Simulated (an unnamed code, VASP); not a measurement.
Two plane-wave programs on Si

INCAR

```
  PREC = Accurate
  ENCUT = 500
  EDIFF = 1E-6
  ISMEAR = -1
  SIGMA = 0.1
  LREAL = F
  LASPH = T
  NELM = 120
  ALGO = Normal
  ISIF = 2
  LWAVE = F
  LCHARG = F
  NBANDS = 11
  GGA_COMPAT = F
```

File KPOINTS:

```
Automatic mesh
0
Gamma
  10 10 10
```

Contents of POSCAR:

```
Si
1.0
    0.0000000000      2.7016643793      2.7016643793
    2.7016643793      0.0000000000      2.7016643793
    2.7016643793      2.7016643793      0.0000000000
Si
2
Direct
    0.5000000000      0.5000000000      0.5000000000
    0.7500000000      0.7500000000      0.7500000000
```

Input for the unnamed code:

```yaml
crystal:
  lattice:
    - [0.0, 2.7016643793, 2.7016643793]
    - [2.7016643793, 0.0, 2.7016643793]
    - [2.7016643793, 2.7016643793, 0.0]
  atoms:
    - { symbol: Si, position: [0.5, 0.5, 0.5] }
    - { symbol: Si, position: [0.75, 0.75, 0.75] }
hamiltonian:
  xc: lda
  pseudopotentials:
    kind: paw
    paw:
      Si: "pseudopotentials/Si.paw"
basis:
  ecutwfc: 420
  fft_grid_basis: typed
kpoints:
  mp_grid: { grid: [10, 10, 10], shift: [0, 0, 0] }
magnetization:
  spin_polarized: false
scf:
  occupations: { method: fermi_dirac, width: 0.1 }
  lower_state_search: "off"
output:
  stress: true
```

Alike in both runs: task single point; functional LDA; k mesh 10 × 10 × 10; occupations fermi-dirac, width 0.1 eV; no spin polarisation.

|  | VASP | unnamed code |
| --- | --- | --- |
| version | VASP 6.6.1 | unnamed code |
| potentials or method | VASP PAW LDA potentials, release 64 (Si), cutoff 500 eV | plane waves (420 eV) with PAW, scalar-relativistic |
| valence electrons in the cell | 8 | 8 |

```csv
,VASP,unnamed code,unnamed code less VASP
pressure (GPa),0.0,-0.1,-0.04
```

LDA's correlation is that of Perdew and Zunger in VASP and of Perdew and Wang (1992) in the unnamed code.

Cost of the runs:

|  | unnamed code | VASP |
| --- | --- | --- |
| wall time | 0.66 s | not given |
| run on | 2 threads | 1 core |
| processor | Arm Neoverse V1 | Intel Xeon 6975P-C |
| launch command | `dft run input.yaml --threads 2 --pin off --max-ram 5120MiB --backend cpu --events-out ev --progress --plain --runs-dir out` | `mpirun -np 1 vasp_std > vasp.out` |

Each run was timed once on a host shared with other jobs, which can slow it. A time includes anything else that the run computed. The unnamed code was a development build. These times show the scale of the cost.
